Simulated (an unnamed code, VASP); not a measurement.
**BN: VASP beside the unnamed code**

INCAR

```
SYSTEM = BN
PREC = Accurate
ENCUT = 520
EDIFF = 1E-7
ISMEAR = 0
SIGMA = 0.02
LREAL = .FALSE.
LASPH = .TRUE.
NELM = 120
ALGO = Normal
ISIF = 2
LWAVE = .FALSE.
LCHARG = .FALSE.
IBRION = 2
NSW = 60
EDIFFG = -0.002
GGA_COMPAT = .FALSE.
NELMIN = 4
```

The input KPOINTS:

```
regular mesh
0
G
  9 9 6
  0 0 0
```

POSCAR

```
BN
1.0
    2.5697538486      0.0000000000      0.0000000000
   -1.2848769243      2.2254721144      0.0000000000
    0.0000000000      0.0000000000      4.2369422297
B N
2 2
Direct
    0.3333333333      0.6666666667     -0.0001705017
    0.6666666667      0.3333333333      0.4998294983
    0.3333333333      0.6666666667      0.3741705017
    0.6666666667      0.3333333333      0.8741705017
```

Input for the unnamed code:

```yaml
crystal:
  lattice:
    - [2.5697538486, 0.0, 0.0]
    - [-1.2848769243, 2.2254721144, 0.0]
    - [0.0, 0.0, 4.2369422297]
  atoms:
    - { symbol: B, position: [0.3333333333, 0.6666666667, -0.0001705017] }
    - { symbol: B, position: [0.6666666667, 0.3333333333, 0.4998294983] }
    - { symbol: "N", position: [0.3333333333, 0.6666666667, 0.3741705017] }
    - { symbol: "N", position: [0.6666666667, 0.3333333333, 0.8741705017] }
basis:
  ecutwfc: 420
kpoints:
  mp_grid: { grid: [9, 9, 6] }
hamiltonian:
  xc: lda
  pseudopotentials: { kind: paw, paw: { folder: soft_1 } }
scf:
  occupations: { method: gaussian, width: 0.02 }
output:
  forces: true
  stress: true
  eigenvalues: true
relax:
  adjacent_minimum: "off"
  f_tol: 0.002
  max_steps: 40
```

Change from the starting cell: strained cell.

Alike in both runs: task relaxation of the atoms; functional LDA; k mesh 9 × 9 × 6; occupations gaussian, width 0.02 eV; no spin polarisation.

```csv
,VASP,unnamed code
version,VASP 6.6.1,unnamed code
potentials or method,"VASP PAW LDA potentials, release 64 (B, N), cutoff 520 eV","scalar-relativistic, plane waves, PAW"
valence electrons in the cell,16,16
```

|  | VASP | unnamed code | unnamed code less VASP |
| --- | --- | --- | --- |
| gap on the k mesh at the Fermi level, each at its own relaxed structure (eV) | 5.02 | 5.04 | +0.020 |

LDA's correlation is that of Perdew and Zunger in VASP and of Perdew and Wang (1992) in the unnamed code. The unnamed code's warnings: stress scf threshold loose.

Cost of the runs:

|  | VASP | unnamed code |
| --- | --- | --- |
| wall time | not given | 1.6 s |
| run on | 1 core | 4 threads |
| processor | Intel Xeon 6975P-C | Intel Xeon Platinum 8259CL (Skylake/Cascade Lake) |
| launch command | `mpirun -np 1 vasp_std > vasp.out` | `dft run input.yaml --threads 4 --pin off --max-ram 10240MiB --backend cpu --events-out ev --progress --plain --runs-dir out` |

Each time is that of a single run on a shared host, so it is rough. The unnamed code's time covers its whole relaxation, of 4 steps. The unnamed code was a development build. These times show the scale of the cost.
